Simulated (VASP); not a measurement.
# LiCl (P6_3mc) in VASP: single point with HSE06

Aim: the single point of LiCl with HSE06.

Program: VASP 6.6.1. These are calculated values, not measurements. Logs are shortened: lines on timing, memory, paths and dates and some standing lists are left out, and cuts for length are marked.

## (1) The cell of the first run

The structure is hexagonal, space group P6_3mc (No. 186). The conventional cell has a = 3.894 Å, b = 3.894 Å, c = 6.226 Å, α = 90.00°, β = 90.00°, γ = 120.00°. Li (site symmetry 3m) has 4 Cl at 2.37 Å within 3.1 Å. Cl (site symmetry 3m) has 4 Li at 2.37 Å within 3.1 Å.

## (2) Single point, HSE06

File POSCAR:

```
LiCl
1.0
    3.8937403989      0.0000000000      0.0000000000
   -1.9468701994      3.3720781012      0.0000000000
    0.0000000000      0.0000000000      6.2258774586
Li Cl
2 2
Direct
    0.6666666667      0.3333333333      0.8780761500
    0.3333333333      0.6666666667      0.3780761500
    0.6666666667      0.3333333333      0.4969248500
    0.3333333333      0.6666666667      0.9969248500
```

File INCAR.step1:

```
PREC = Accurate
ENCUT = 520
EDIFF = 1E-5
ISMEAR = 0
SIGMA = 0.2
LREAL = F
LASPH = T
NELM = 60
ALGO = Normal
ISIF = 2
LWAVE = T
LCHARG = F
GGA = PE
NBANDS = 18
```

File INCAR.step2:

```
PREC = Accurate
ENCUT = 520
EDIFF = 1E-6
ISMEAR = 0
SIGMA = 0.2
LREAL = F
LASPH = T
NELM = 60
ALGO = Normal
ISIF = 2
LWAVE = F
LCHARG = F
GGA = PE
LHFCALC = T
HFSCREEN = 0.2079
PRECFOCK = Normal
ISTART = 1
NBANDS = 18
```

File KPOINTS:

```
regular mesh
0
Gamma
  6 6 2
```

Potentials or basis: VASP PAW PBE potentials, release 64 (Li_sv, Cl).

Run with:

```
$ cat potpaw_PBE.64/Li_sv/POTCAR potpaw_PBE.64/Cl/POTCAR > POTCAR
$ cp INCAR.step1 INCAR
$ mpirun -np 1 vasp_std > vasp.out
$ cp INCAR.step2 INCAR
$ mpirun -np 1 vasp_std > vasp.out
```

OUTCAR:

```text
PREC = Accurate
   ENCUT = 520
   EDIFF = 1E-6
   ISMEAR = 0
   LREAL = F
   LASPH = T
   NELM = 60
   ISIF = 2
   GGA = PE
   LHFCALC = T
   HFSCREEN = 0.2079
   PRECFOCK = Normal
   ISTART = 1

 ion  position               nearest neighbor table
   1  0.667  0.333  0.878-   4 2.37   4 2.37   4 2.37   3 2.37
   2  0.333  0.667  0.378-   3 2.37   3 2.37   3 2.37   4 2.37
   3  0.667  0.333  0.497-   2 2.37   2 2.37   2 2.37   1 2.37
   4  0.333  0.667  0.997-   1 2.37   1 2.37   1 2.37   2 2.37

  LATTYP: Found a hexagonal cell.
 ALAT       =     3.8937403989
 C/A-ratio  =     1.5989451840

  Lattice vectors:

 A1 = (   3.8937403989,   0.0000000000,   0.0000000000)
 A2 = (  -1.9468701994,   3.3720781012,   0.0000000000)
 A3 = (   0.0000000000,   0.0000000000,   6.2258774586)

Analysis of symmetry for initial positions (statically):
=====================================================================
 Subroutine PRICEL returns:
 Original cell was already a primitive cell.

 Routine SETGRP: Setting up the symmetry group for a
 hexagonal supercell.

 Subroutine GETGRP returns: Found 12 space group operations
 (whereof  6 operations were pure point group operations)
 out of a pool of 24 trial point group operations.

The static configuration has the point symmetry C_3v.
 The point group associated with its full space group is C_6v.

Analysis of symmetry for dynamics (positions and initial velocities):
=====================================================================
 Subroutine PRICEL returns:
 Original cell was already a primitive cell.

 Routine SETGRP: Setting up the symmetry group for a
 hexagonal supercell.

 Subroutine GETGRP returns: Found 12 space group operations
 (whereof  6 operations were pure point group operations)
 out of a pool of 24 trial point group operations.

The dynamic configuration has the point symmetry C_3v.
 The point group associated with its full space group is C_6v.

 Subroutine INISYM returns: Found 12 space group operations
 (whereof  6 operations are pure point group operations),
 and found     1 'primitive' translations

----------------------------------------------------------------------------------------
[... 91 lines left out ...]
   NFREE  =      0    steps in history (QN), initial steepest desc. (CG)
   ISIF   =      2    stress and relaxation
   ISYM   =      3    0-nonsym 1-usesym 2-fastsym
   POTIM  = 0.5000    time-step for ionic-motion
   TEBEG  =    0.0;   TEEND  =   0.0 temperature during run
   PSTRESS=    0.0 pullay stress
   NELECT =      20.0000    total number of electrons
   NUPDOWN=      -1.0000    fix difference up-down
   EMIN   =  10.00;   EMAX   =-10.00  energy-range for DOS
   EFERMI =   0.00;   METHOD = LEGACY
   ISMEAR =     0;   SIGMA  =   0.20  broadening in eV -4-tet -1-fermi 0-gaus
   EFERMI_NEDOS =   21; number of points for ismear=-14 and -15
   IALGO  =     38    algorithm
   IMIX   =      1    mixing-type and parameters
     AMIX     =   0.40;   BMIX     =  1.00
     AMIX_MAG =   1.60;   BMIX_MAG =  1.00
  volume/ion in A,a.u.               =      20.44       137.91
  Fermi-wavevector in a.u.,A,eV,Ry     =   1.023913  1.934915 14.264321  1.048398
  Thomas-Fermi vector in A             =   2.157672
   LORBIT       =      0    0 simple, 1 ext, 2 COOP (PROOUT), +10 PAW based schemes
   GGA     = PE    functional components
   LHFCALC =     T    Hartree Fock is set to
   PRECFOCK=normal    Normal, Fast or Accurate (Low or Medium for compatibility)
   ENCUT4O =  -1.0   cutoff for four orbital integrals eV
   NKREDX  =     1    reduce k-point grid by
   NKREDY  =     1    reduce k-point grid by
   NKREDZ  =     1    reduce k-point grid by
   AEXX    =    0.2500 exact exchange contribution
   HFSCREEN=    0.2079 screening length (either q_TF or 0.3 A-1)
   HFSCREENC=   0.2079 screening length for correlation (either q_TF or 0.3 A-1)
   ENCUTFOCK=  -1.0 apply spherical cutoff to Coloumb kernel
   IVDW    =     0    specifies the selected vdW correction
   LEPSILON=     F    determine dielectric tensor
   LRPA    =     F    only Hartree local field effects (RPA)
 non-spin polarized calculation
 Gauss-broadening in eV      SIGMA  =   0.20
  energy-cutoff  :      520.00
  volume of cell :       81.75
 maximum number of plane-waves:      2244
 NGX is ok and might be reduce to    30

 number of electron      19.9999998 magnetization

 Free energy of the ion-electron system (eV)
  ---------------------------------------------------
  ext. energy  EPLUGINS =         0.00000000
  ---------------------------------------------------
  free energy    TOTEN  =       -17.00595511 eV

  energy without entropy =      -17.00595511  energy(sigma->0) =      -17.00595511

 E-fermi :  -1.1791     XC(G=0):  -6.4595

 val. band max:       -2.0877961157   @ k =   0.0000   0.0000   0.0000
 cond. band min:       5.2661251093   @ k =   0.0000   0.0000   0.0000
 fundamental gap:      7.3539212250
 Fermi energy:        -1.1790983396

 k-point     1 :       0.0000    0.0000    0.0000
  band No.  band energies     occupation
      1     -47.6915      2.00000
      2     -47.6896      2.00000
      3     -16.0904      2.00000
      4     -15.7332      2.00000
      5      -4.3493      2.00000
      6      -2.5339      2.00000
[... 271 lines left out ...]
      5      -3.7573      2.00000
      6      -3.7573      2.00000
[... 10 lines left out ...]
     17      11.8653      0.00000
     18      11.8653      0.00000

------------------------ aborting loop because EDIFF is reached ----------------------------------------

  FORCE on cell =-STRESS in cart. coord.  units (eV):
  Direction    XX          YY          ZZ          XY          YZ          ZX
  --------------------------------------------------------------------------------------
  -------------------------------------------------------------------------------------
  Total        0.0694597      0.0694597      0.0645456      0.0000000      0.0000000      0.0000000
  in kB        1.3613759      1.3613759      1.2650634      0.0000000      0.0000000      0.0000000
  external PRESSURE =       1.3292717 kB  Pullay stress =       0.0000000 kB

 VOLUME and BASIS-vectors are now :
 -----------------------------------------------------------------------------
  energy-cutoff  :      520.00
  volume of cell :       81.75
      direct lattice vectors                 reciprocal lattice vectors
     3.893740399  0.000000000  0.000000000     0.256822463  0.148276518  0.000000000
    -1.946870199  3.372078101  0.000000000     0.000000000  0.296553036  0.000000000
     0.000000000  0.000000000  6.225877459     0.000000000  0.000000000  0.160619930

 POSITION                                       TOTAL-FORCE (eV/Angst)
 -----------------------------------------------------------------------------------
      1.94687      1.12403      5.46679        -0.000000     -0.000000      0.000069
     -0.00000      2.24805      2.35386         0.000000     -0.000000      0.000069
      1.94687      1.12403      3.09379        -0.000000      0.000000     -0.000069
     -0.00000      2.24805      6.20673         0.000000     -0.000000     -0.000069
 -----------------------------------------------------------------------------------
    total drift:                                0.000000     -0.000000      0.000519

  FREE ENERGIE OF THE ION-ELECTRON SYSTEM (eV)
  ---------------------------------------------------
  free  energy   TOTEN  =       -17.0059551079 eV

  energy  without entropy=      -17.0059551079  energy(sigma->0) =      -17.00595511
```

OUTCAR.step1:

```text
PREC = Accurate
   ENCUT = 520
   EDIFF = 1E-5
   ISMEAR = 0
   LREAL = F
[... 513 lines left out ...]
      1.94687      1.12403      5.46679         0.000000      0.000000      0.001082
     -0.00000      2.24805      2.35386        -0.000000      0.000000      0.001082
      1.94687      1.12403      3.09379         0.000000      0.000000     -0.001082
     -0.00000      2.24805      6.20673        -0.000000      0.000000     -0.001082
 -----------------------------------------------------------------------------------
    total drift:                               -0.000000     -0.000000      0.000018

  FREE ENERGIE OF THE ION-ELECTRON SYSTEM (eV)
  ---------------------------------------------------
  free  energy   TOTEN  =       -14.8677874954 eV

  energy  without entropy=      -14.8677874954  energy(sigma->0) =      -14.86778750
```

OSZICAR.step1:

```text
N       E                     dE             d eps       ncg     rms          rms(c)
DAV:   1     0.131532276263E+03    0.13153E+03   -0.90349E+03   504   0.108E+03
DAV:   2     0.504778370174E+00   -0.13103E+03   -0.12355E+03   632   0.235E+02
DAV:   3    -0.145928032007E+02   -0.15098E+02   -0.15022E+02   878   0.684E+01
DAV:   4    -0.150611559932E+02   -0.46835E+00   -0.46639E+00   752   0.134E+01
DAV:   5    -0.150927608284E+02   -0.31605E-01   -0.31599E-01   774   0.275E+00    0.327E+00
DAV:   6    -0.148388620039E+02    0.25390E+00   -0.44627E-01   594   0.310E+00    0.246E+00
DAV:   7    -0.148433121782E+02   -0.44502E-02   -0.15366E-01   664   0.179E+00    0.149E+00
DAV:   8    -0.148663962834E+02   -0.23084E-01   -0.28292E-02   574   0.108E+00    0.281E-01
DAV:   9    -0.148665422598E+02   -0.14598E-03   -0.12540E-03   716   0.219E-01    0.903E-02
DAV:  10    -0.148677619263E+02   -0.12197E-02   -0.14190E-03   540   0.216E-01    0.277E-02
DAV:  11    -0.148677760335E+02   -0.14107E-04   -0.26076E-05   706   0.333E-02    0.683E-03
DAV:  12    -0.148677867811E+02   -0.10748E-04   -0.86753E-06   536   0.177E-02    0.219E-03
DAV:  13    -0.148677874954E+02   -0.71423E-06   -0.70674E-07   490   0.504E-03
   1 F= -.14867787E+02 E0= -.14867787E+02  d E =-.353226E-11
```

It took 16 min on 1 thread of Intel Xeon Platinum 8259CL at 2.50GHz (Skylake/Cascade Lake), shared host; peak memory 0.31 GiB.

Results:

```yaml
Free_energy: -17.0060 eV
Band_gap_on_the_k_mesh: 7.35 eV
```

Levels at points of the mesh, in eV from the valence-band top:
| k point | band 8 | band 9 | band 10 | band 11 | band 12 | band 13 |
| --- | --- | --- | --- | --- | --- | --- |
| (0.00, 0.00, 0.00) | -0.09 | -0.09 | 0.00 | 7.35 | 9.67 | 11.49 |
| (0.50, 0.00, 0.00) | -1.01 | -0.64 | -0.39 | 9.22 | 9.34 | 10.59 |
| (0.00, 0.00, 0.50) | -0.27 | -0.27 | -0.27 | 8.72 | 8.72 | 11.71 |
| (0.50, 0.00, 0.50) | -0.72 | -0.64 | -0.64 | 8.74 | 8.74 | 11.39 |

Caveat: the k points lie up to 0.50 Å⁻¹ apart; the cutoff is under 1.25 times the usual one of these potentials, so pressure, stress and relaxed cells hold a basis-set (Pulay) error; the PAW data sets were made with another functional, which shifts forces and pressure a little.
